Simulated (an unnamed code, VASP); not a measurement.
# One calculation of Rb3LuTe4, two programs

File INCAR:

```
ALGO = Normal
EDIFF = 1E-6
EDIFFG = -0.04
ENCUT = 600
GGA = PE
IBRION = 2
ISIF = 3
ISMEAR = 0
LASPH = True
LCHARG = False
LREAL = False
LWAVE = False
NELM = 80
NSW = 90
PREC = Accurate
SIGMA = 0.1
```

File KPOINTS:

```
k-points
0
Gamma
  4 4 4
```

The input POSCAR:

```
Rb3LuTe4
1.0
    6.5139083200      0.0000000000      0.0000000000
    0.0000000000      6.5139083200      0.0000000000
    0.0000000000      0.0000000000      6.5139083200
Rb Lu Te
3 1 4
Direct
    0.0000000000      0.0000000000      0.5000000000
    0.0000000000      0.5000000000      0.0000000000
    0.5000000000      0.0000000000      0.0000000000
    0.5000000000      0.5000000000      0.5000000000
    0.0000000000      0.0000000000      0.0000000000
    0.5000000000      0.5000000000      0.0000000000
    0.5000000000      0.0000000000      0.5000000000
    0.0000000000      0.5000000000      0.5000000000
```

Input for the unnamed code:

```yaml
crystal:
  lattice:
    - [6.51390832, 0.0, 0.0]
    - [0.0, 6.51390832, 0.0]
    - [0.0, 0.0, 6.51390832]
  atoms:
    - { symbol: Rb, position: [0.0, 0.0, 0.5] }
    - { symbol: Rb, position: [0.0, 0.5, 0.0] }
    - { symbol: Rb, position: [0.5, 0.0, 0.0] }
    - { symbol: Lu, position: [0.5, 0.5, 0.5] }
    - { symbol: Te, position: [0.0, 0.0, 0.0] }
    - { symbol: Te, position: [0.5, 0.5, 0.0] }
    - { symbol: Te, position: [0.5, 0.0, 0.5] }
    - { symbol: Te, position: [0.0, 0.5, 0.5] }
basis:
  ecutwfc: 420
kpoints:
  mp_grid: { grid: [4, 4, 4] }
hamiltonian:
  xc: pbe
scf:
  occupations: { method: gaussian, width: 0.1 }
  lower_state_search: "off"
output:
  forces: true
  stress: true
  eigenvalues: true
relax:
  adjacent_minimum: "off"
  f_tol: 0.04
  max_steps: 70
  cell: { stress_tol: 0.4 }
```

Change from the starting cell: species swapped into the Ba3SrO4 type (Pm-3m, No. 221).

Alike in both runs: task relaxation of cell and atoms; functional PBE; k mesh 4 × 4 × 4; occupations gaussian, width 0.1 eV; no spin polarisation.

|  | VASP | unnamed code |
| --- | --- | --- |
| version | VASP 6.6.1 | unnamed code |
| potentials or method | VASP PAW PBE potentials, release 64 (Rb_sv, Lu, Te) | scalar-relativistic, plane waves, PAW |
| plane-wave cutoff (eV) | 600 | 420 |
| valence electrons in the cell | 76 | 116 |

VASP gave:

```
gap on the k mesh at the Fermi level, each at its own relaxed structure (eV)  : none
relaxed volume (Å³/atom)                                                      : 40.70
relaxed length of the cell vector where the two differ most in proportion (Å) : 6.880
```

Task: Which values does the unnamed code return?

Result: gap on the k mesh at the Fermi level, each at its own relaxed structure (eV): none; relaxed volume (Å³/atom): 39.85; relaxed length of the cell vector where the two differ most in proportion (Å): 6.831.

A gap of «none» marks a metal or a gap that the smearing closes. VASP's potentials hold 76 valence electrons a cell and the unnamed code's 116, so a difference there can come from the potentials and not from the codes.

Spin-orbit coupling is off throughout. Noted on VASP's run: the volume moved by over 15 %.

How long it took:

|  | unnamed code | VASP |
| --- | --- | --- |
| wall time | 98 s | not given |
| run on | 1 thread | 1 core |
| processor | Arm Neoverse N1 | Intel Xeon Platinum 8259CL (Skylake/Cascade Lake) |
| launch command | `dft run input.yaml --threads 1 --pin off --max-ram 2048MiB --backend cpu --events-out ev --progress --plain --runs-dir out` | `mpirun -np 1 vasp_std > vasp.out` |

Each run was timed once on a host shared with other jobs, which can slow it. The unnamed code's time covers its whole relaxation, of 3 steps. The unnamed code was a development build.
